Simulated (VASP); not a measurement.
# InP (P1) in VASP: notebook

The runs below take InP through single point, with PBE.

Program: VASP 6.6.1. These are calculated values, not measurements. Logs are shortened: lines on timing, memory, paths and dates and some standing lists are left out, and cuts for length are marked.

**1. The cell of the first run**

The typed cell holds 2 atoms: a = 4.144 Å, b = 4.144 Å, c = 4.144 Å, α = 60.00°, β = 60.00°, γ = 60.00°.

**2. Single point, PBE**

Input file INCAR:

```
SYSTEM = InP
PREC     = Accurate       ! precision mode
ENCUT    = 500            ! plane-wave cutoff, eV
EDIFF    = 1E-6           ! SCF threshold, eV
ISMEAR   = 1              ! smearing method
SIGMA    = 0.1            ! smearing width, eV
LREAL    = .False.        ! projectors in reciprocal space
LASPH    = .True.         ! aspherical terms in the spheres
NELM     = 120            ! most SCF steps
ALGO     = Normal         ! electronic algorithm
ISIF     = 2              ! what is computed and relaxed
LWAVE    = .False.        ! write WAVECAR
LCHARG   = .False.        ! write CHGCAR
GGA      = PE             ! functional
NBANDS   = 16             ! bands
GGA_COMPAT= .False.
```

Input file KPOINTS:

```
regular mesh
0
Gamma
  3 3 3
  0 0 0
```

Input file POSCAR:

```
InP
1.0
    0.0000000000      2.9305000000      2.9305000000
    2.9305000000      0.0000000000      2.9305000000
    2.9305000000      2.9305000000      0.0000000000
In P
1 1
Direct
    0.0040159929      0.0019522349     -0.0073103430
    0.2351125026      0.2427629086      0.2770996605
```

Potentials or basis: VASP PAW PBE potentials, release 64 (In_d, P).

Command:

```bash
$ cat potpaw_PBE.64/In_d/POTCAR potpaw_PBE.64/P/POTCAR > POTCAR
$ mpirun -np 1 vasp_std > vasp.out
```

OUTCAR:

```text
SYSTEM = InP
   PREC = Accurate
   ENCUT = 500
   EDIFF = 1E-6
   ISMEAR = 1
   LREAL = .False.
   LASPH = .True.
   NELM = 120
   ISIF = 2
   GGA = PE

 ion  position               nearest neighbor table
   1  0.004  0.002  0.993-   2 2.42   2 2.56   2 2.57   2 2.60
   2  0.235  0.243  0.277-   1 2.42   1 2.56   1 2.57   1 2.60

  LATTYP: Found a face centered cubic cell.
 ALAT       =     5.8610000000

  Lattice vectors:

 A1 = (   0.0000000000,   2.9305000000,   2.9305000000)
 A2 = (   2.9305000000,   0.0000000000,   2.9305000000)
 A3 = (   2.9305000000,   2.9305000000,   0.0000000000)

Analysis of symmetry for initial positions (statically):
=====================================================================
 Subroutine PRICEL returns:
 Original cell was already a primitive cell.

 Routine SETGRP: Setting up the symmetry group for a
 face centered cubic supercell.

 Subroutine GETGRP returns: Found  1 space group operations
 (whereof  1 operations were pure point group operations)
 out of a pool of 48 trial point group operations.

The static configuration has the point symmetry C_1 .

Analysis of symmetry for dynamics (positions and initial velocities):
=====================================================================
 Subroutine PRICEL returns:
 Original cell was already a primitive cell.

 Routine SETGRP: Setting up the symmetry group for a
 face centered cubic supercell.

 Subroutine GETGRP returns: Found  1 space group operations
 (whereof  1 operations were pure point group operations)
 out of a pool of 48 trial point group operations.

The dynamic configuration has the point symmetry C_1 .

 Subroutine INISYM returns: Found  1 space group operations
 (whereof  1 operations are pure point group operations),
 and found     1 'primitive' translations

----------------------------------------------------------------------------------------

                                     Primitive cell

  volume of cell :      50.3333

  direct lattice vectors                    reciprocal lattice vectors
     0.000000000  2.930500000  2.930500000    -0.170619348  0.170619348  0.170619348
     2.930500000  0.000000000  2.930500000     0.170619348 -0.170619348  0.170619348
     2.930500000  2.930500000  0.000000000     0.170619348  0.170619348 -0.170619348

  length of vectors
     4.144352845  4.144352845  4.144352845     0.295521380  0.295521380  0.295521380

  position of ions in fractional coordinates (direct lattice)
[... 68 lines left out ...]
   EDIFF  = 0.1E-05   stopping-criterion for ELM
   LREAL  =      F    real-space projection
   EDIFFG = 0.1E-04   stopping-criterion for IOM
   NSW    =      0    number of steps for IOM
   IBRION =     -1    ionic relax: 0-MD 1-quasi-New 2-CG
   NFREE  =      0    steps in history (QN), initial steepest desc. (CG)
   ISIF   =      2    stress and relaxation
   ISYM   =      2    0-nonsym 1-usesym 2-fastsym
   POTIM  = 0.5000    time-step for ionic-motion
   TEBEG  =    0.0;   TEEND  =   0.0 temperature during run
   PSTRESS=    0.0 pullay stress
   NELECT =      18.0000    total number of electrons
   NUPDOWN=      -1.0000    fix difference up-down
   EMIN   =  10.00;   EMAX   =-10.00  energy-range for DOS
   EFERMI =   0.00;   METHOD = LEGACY
   ISMEAR =     1;   SIGMA  =   0.10  broadening in eV -4-tet -1-fermi 0-gaus
   EFERMI_NEDOS =   21; number of points for ismear=-14 and -15
   IALGO  =     38    algorithm
   IMIX   =      4    mixing-type and parameters
     AMIX     =   0.40;   BMIX     =  1.00
     AMIX_MAG =   1.60;   BMIX_MAG =  1.00
  volume/ion in A,a.u.               =      25.17       169.83
  Fermi-wavevector in a.u.,A,eV,Ry     =   1.162021  2.195901 18.371846  1.350293
  Thomas-Fermi vector in A             =   2.298587
   LORBIT       =      0    0 simple, 1 ext, 2 COOP (PROOUT), +10 PAW based schemes
   GGA     = PE    functional components
   LHFCALC =     F    Hartree Fock is set to
   AEXX    =    0.0000 exact exchange contribution
   IVDW    =     0    specifies the selected vdW correction
   LEPSILON=     F    determine dielectric tensor
   LRPA    =     F    only Hartree local field effects (RPA)
 non-spin polarized calculation
 Methfessel and Paxton  Order N= 1 SIGMA  =   0.10
  energy-cutoff  :      500.00
  volume of cell :       50.33
 maximum number of plane-waves:      1283
 NGX is ok and might be reduce to    30
   NGX = 15   NGY = 15   NGZ = 15

 number of electron      18.0000001 magnetization

 Free energy of the ion-electron system (eV)
  ---------------------------------------------------
  ext. energy  EPLUGINS =         0.00000000
  ---------------------------------------------------
  free energy    TOTEN  =        -7.91540765 eV

  energy without entropy =       -7.91587707  energy(sigma->0) =       -7.91556412

 E-fermi :   5.5386     XC(G=0):  -9.2258

 val. band max:        5.4666728349   @ k =   0.0000   0.0000   0.0000
 cond. band min:       5.9940287997   @ k =   0.0000   0.0000   0.0000
 fundamental gap:      0.5273559649
 Fermi energy:         5.5386195367

 k-point     1 :       0.0000    0.0000    0.0000
  band No.  band energies     occupation
      1      -9.0790      2.00000
      2      -9.0164      2.00000
      3      -9.0103      2.00000
      4      -8.8822      2.00000
      5      -8.8817      2.00000
      6      -6.2125      2.00000
[... 243 lines left out ...]
      3      -8.9567      2.00000
      4      -8.8934      2.00000
      5      -8.8693      2.00000
      6      -4.0225      2.00000
[... 8 lines left out ...]
     15      14.4165      0.00000
     16      18.4275      0.00000

------------------------ aborting loop because EDIFF is reached ----------------------------------------

  FORCE on cell =-STRESS in cart. coord.  units (eV):
  Direction    XX          YY          ZZ          XY          YZ          ZX
  --------------------------------------------------------------------------------------
  -------------------------------------------------------------------------------------
  Total        1.4258096      1.4575443      1.4137753      0.7775482     -0.7155209     -0.5269039
  in kB       45.3854802     46.3956392     45.0024118     24.7504298    -22.7760160    -16.7720771
  external PRESSURE =      45.5945104 kB  Pullay stress =       0.0000000 kB

 VOLUME and BASIS-vectors are now :
 -----------------------------------------------------------------------------
  energy-cutoff  :      500.00
  volume of cell :       50.33
      direct lattice vectors                 reciprocal lattice vectors
     0.000000000  2.930500000  2.930500000    -0.170619348  0.170619348  0.170619348
     2.930500000  0.000000000  2.930500000     0.170619348 -0.170619348  0.170619348
     2.930500000  2.930500000  0.000000000     0.170619348  0.170619348 -0.170619348

 POSITION                                       TOTAL-FORCE (eV/Angst)
 -----------------------------------------------------------------------------------
      2.91480      2.92085      0.01749         0.728219      0.560183     -0.785432
      1.52346      1.50104      1.40041        -0.728219     -0.560183      0.785432
 -----------------------------------------------------------------------------------
    total drift:                                0.000158      0.000069     -0.000203

  FREE ENERGIE OF THE ION-ELECTRON SYSTEM (eV)
  ---------------------------------------------------
  free  energy   TOTEN  =        -7.9154076500 eV

  energy  without entropy=       -7.9158770739  energy(sigma->0) =       -7.91556412
```

OSZICAR:

```text
N       E                     dE             d eps       ncg     rms          rms(c)
DAV:   1     0.112434360304E+03    0.11243E+03   -0.82910E+03   448   0.123E+03
DAV:   2    -0.119386844067E+01   -0.11363E+03   -0.10812E+03   504   0.290E+02
DAV:   3    -0.824837214739E+01   -0.70545E+01   -0.70242E+01   576   0.725E+01
DAV:   4    -0.843721469678E+01   -0.18884E+00   -0.18879E+00   616   0.131E+01
DAV:   5    -0.844582017167E+01   -0.86055E-02   -0.86054E-02   640   0.230E+00    0.587E+00
DAV:   6    -0.794924475234E+01    0.49658E+00   -0.77015E-01   720   0.141E+01    0.358E+00
DAV:   7    -0.791118685325E+01    0.38058E-01   -0.23013E-01   624   0.367E+00    0.133E+00
DAV:   8    -0.791374471261E+01   -0.25579E-02   -0.22130E-02   520   0.174E+00    0.421E-01
DAV:   9    -0.791501626232E+01   -0.12715E-02   -0.20246E-03   504   0.433E-01    0.177E-01
DAV:  10    -0.791527794760E+01   -0.26169E-03   -0.38965E-04   624   0.274E-01    0.127E-01
DAV:  11    -0.791540166822E+01   -0.12372E-03   -0.12813E-04   528   0.973E-02    0.147E-02
DAV:  12    -0.791540694403E+01   -0.52758E-05   -0.19363E-05   520   0.539E-02    0.117E-02
DAV:  13    -0.791540765003E+01   -0.70600E-06   -0.15814E-06   504   0.760E-03
   1 F= -.79154077E+01 E0= -.79155641E+01  d E =0.469424E-03
```

stdout:

```text
POSCAR found type information on POSCAR InP
 POSCAR found :  2 types and       2 ions
 scaLAPACK will be used
 LDA part: xc-table for (Slater+PW92), standard interpolation
 POSCAR, INCAR and KPOINTS ok, starting setup
 FFT: planning ... GRIDC
 FFT: planning ... GRID_SOFT
 FFT: planning ... GRID
 WAVECAR not read
 entering main loop
```

It took 9.7 s on 1 thread of Intel Xeon Platinum 8559C (Emerald Rapids), shared host; peak memory 0.16 GiB.

What came out:

```
Free energy            : -7.9154 eV
Pressure               : 4.6 GPa
Largest force          : 1.209 eV/Å
Band gap on the k mesh : 0.53 eV, direct
```

Forces on the atoms (eV/Å):
```
In   0.728  0.560 -0.785
P   -0.728 -0.560  0.785
```

Caveat: the k points lie up to 0.62 Å⁻¹ apart; spin-orbit coupling is left out, which moves the levels of the heavy elements; forces of over 1 eV/Å act on the atoms, so gaps and moduli don't describe the material at rest.

**3. Single point, PBE**

Input file INCAR:

```
ALGO = Normal
EDIFF = 1E-6
ENCUT = 500
GGA = PE
GGA_COMPAT = False
ISIF = 2
ISMEAR = 1
LASPH = True
LCHARG = False
LREAL = False
LWAVE = False
NBANDS = 16
NELM = 120
PREC = Accurate
SIGMA = 0.1
```

Input file KPOINTS:

```
k-points
0
Gamma
  3 3 3
```

Input file POSCAR:

```
InP
1.0
    0.0000000000      2.9305000000      2.9305000000
    2.9305000000      0.0000000000      2.9305000000
    2.9305000000      2.9305000000      0.0000000000
In P
1 1
Direct
    0.0040627447      0.0019327190     -0.0073022053
    0.2349391919      0.2428352409      0.2770695133
```

Potentials or basis: VASP PAW PBE potentials, release 64 (In_d, P).

Command:

```bash
$ cat potpaw_PBE.64/In_d/POTCAR potpaw_PBE.64/P/POTCAR > POTCAR
$ mpirun -np 1 vasp_std > vasp.out
```

Run time: 12 s. Hardware: 1 thread of Intel Xeon Platinum 8559C (Emerald Rapids), shared host; peak memory 0.16 GiB.

The run converged. Its results:

```
Free energy            : -7.9154 eV
Pressure               : 4.6 GPa
Largest force          : 1.207 eV/Å
Band gap on the k mesh : 0.53 eV, direct
```

Forces in eV/Å, atoms in the order of the input:
```
In   0.728  0.555 -0.787
P   -0.728 -0.555  0.787
```

Stress tensor (GPa, compression positive):
```
 4.54  2.48 -1.66
 2.48  4.64 -2.28
-1.66 -2.28  4.50
```

Levels at points of the mesh, in eV from the valence-band top:
```tsv
k point	band 7	band 8	band 9	band 10	band 11	band 12
(0.00, 0.00, 0.00)	-0.43	-0.06	0.00	0.53	3.76	3.78
```

Caveat: the k points lie up to 0.62 Å⁻¹ apart; spin-orbit coupling is left out, which moves the levels of the heavy elements; forces of over 1 eV/Å act on the atoms, so gaps and moduli don't describe the material at rest.
